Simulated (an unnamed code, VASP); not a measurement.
**Pt2F: VASP beside the unnamed code**

```
CELL_PARAMETERS angstrom
-1.81236 1.81236 3.47070
1.81236 -1.81236 3.47070
1.81236 1.81236 -3.47070
ATOMIC_POSITIONS crystal
Pt 0.68960 0.68960 0.00000
Pt 0.31040 0.31040 0.00000
F 0.00000 0.00000 0.00000
```

Alike in both runs: functional PBE; k mesh 18 × 18 × 18; occupations gaussian, width 0.1 eV; no spin polarisation.

The unnamed code relaxed the structure, and its values are those at the end. VASP's run is a single point on that final structure, the one shown.

```csv
,VASP,unnamed code
version,VASP 6.6.1,unnamed code
potentials or method,"VASP PAW PBE potentials, release 64 (Pt_sv_GW, F)","scalar-relativistic, plane waves, PAW"
plane-wave cutoff (eV),700,420
valence electrons in the cell,43,43
```

VASP gave:

```
gap on the k mesh at the Fermi level (eV) : none
pressure (GPa)                            : -0.4
rms of the force components (eV/Å)        : 0.005
```

Task: Estimate the unnamed code's values.

Result: gap on the k mesh at the Fermi level (eV): none; pressure (GPa): 0.0; rms of the force components (eV/Å): 0.002.

A gap of «none» marks a metal or a gap that the smearing closes.

Spin-orbit coupling is off throughout.

Run times:

|  | VASP | unnamed code |
| --- | --- | --- |
| wall time | not given | 136 s |
| run on | 1 core | 1 thread |
| processor | Intel Xeon 6975P-C (Granite Rapids) | Arm Neoverse V2 |
| launch command | `mpirun -np 1 vasp_std > vasp.out` | `dft run input.yaml --threads 1 --pin off --max-ram 2560MiB --backend cpu --events-out ev --progress --plain --runs-dir out` |

Each run was timed once on a shared host, so it is rough. The unnamed code's time covers its whole relaxation, of 5 steps. The unnamed code was a development build. These times show the scale of the cost.
